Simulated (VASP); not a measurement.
Set up this calculation in VASP 6.6.1, as the native input.

- Task: single point
- Functional: r2SCAN
- Potentials or basis: VASP PAW PBE potentials, release 64 (Ta_sv_GW, N)
- Cutoff: 770 eV
- k mesh: 12 × 12 × 12
- Occupations: gaussian, width 0.1 eV
- Spin: no spin polarisation
- Dipole correction: no
- Further INCAR settings: ALGO = Normal; EDIFF = 1e-06; NBANDS = 36

The system is TaN.

```
Ta N
1.0
     5.15680    0.00000    0.00000
    -2.57840    4.46592    0.00000
     0.00000    0.00000    2.89055
Ta N
3 3
Direct
  0.33333 0.66667 0.50000
  0.66667 0.33333 0.50000
  0.00000 0.00000 0.00000
  0.39340 0.00000 0.00000
  0.60660 0.60660 0.00000
  0.00000 0.39340 0.00000
```

The input as run:

POSCAR

```
TaN
1.0
    5.1567997231      0.0000000000      0.0000000000
   -2.5783998615      4.4659195625      0.0000000000
    0.0000000000      0.0000000000      2.8905530726
Ta N
3 3
Direct
    0.3333333333      0.6666666667      0.5000000000
    0.6666666667      0.3333333333      0.5000000000
    0.0000000000      0.0000000000      0.0000000000
    0.3934008486      0.0000000000      0.0000000000
    0.6065991514      0.6065991514      0.0000000000
    0.0000000000      0.3934008486      0.0000000000
```

INCAR.step1

```
ALGO = Normal ; EDIFF = 1E-5
ENCUT = 770 ; GGA = PE
GGA_COMPAT = F ; ISMEAR = 0
LASPH = T ; LCHARG = F
LREAL = F ; LWAVE = T
NBANDS = 36 ; NELM = 120
PREC = Accurate ; SIGMA = 0.1
```

INCAR.step2

```
ALGO = Normal ; EDIFF = 1E-6
ENCUT = 770 ; GGA_COMPAT = F
ISIF = 2 ; ISMEAR = 0
ISTART = 1 ; LASPH = T
LCHARG = T ; LELF = T
LMIXTAU = T ; LREAL = F
LVHAR = T ; LWAVE = F
METAGGA = R2SCAN ; NBANDS = 36
NELM = 120 ; PREC = Accurate
SIGMA = 0.1
```

KPOINTS

```
k-points
0
Gamma
  12 12 12
```

Potentials or basis: VASP PAW PBE potentials, release 64 (Ta_sv_GW, N).

Launch:

```console
$ cat potpaw_PBE.64/Ta_sv_GW/POTCAR potpaw_PBE.64/N/POTCAR > POTCAR
$ cp INCAR.step1 INCAR
$ mpirun -np 1 vasp_std > vasp.out
$ cp INCAR.step2 INCAR
$ mpirun -np 1 vasp_std > vasp.out
```

Results of the run:

```json
{"Pressure": "8.2 GPa", "Largest force": "0.017 eV/Å", "Band gap on the k mesh": "zero (bands 27 and 28 overlap by 3.33 eV)"}
```

Caveat: the cell stands under pressure; the PAW data sets were made with another functional, which shifts forces and pressure a little; spin-orbit coupling is left out, which moves the levels of the heavy elements.

It took 16 min on 1 thread of Intel(R) Xeon(R) 6975P-C (Granite Rapids), with other jobs on the host, peak memory 0.61 GiB.
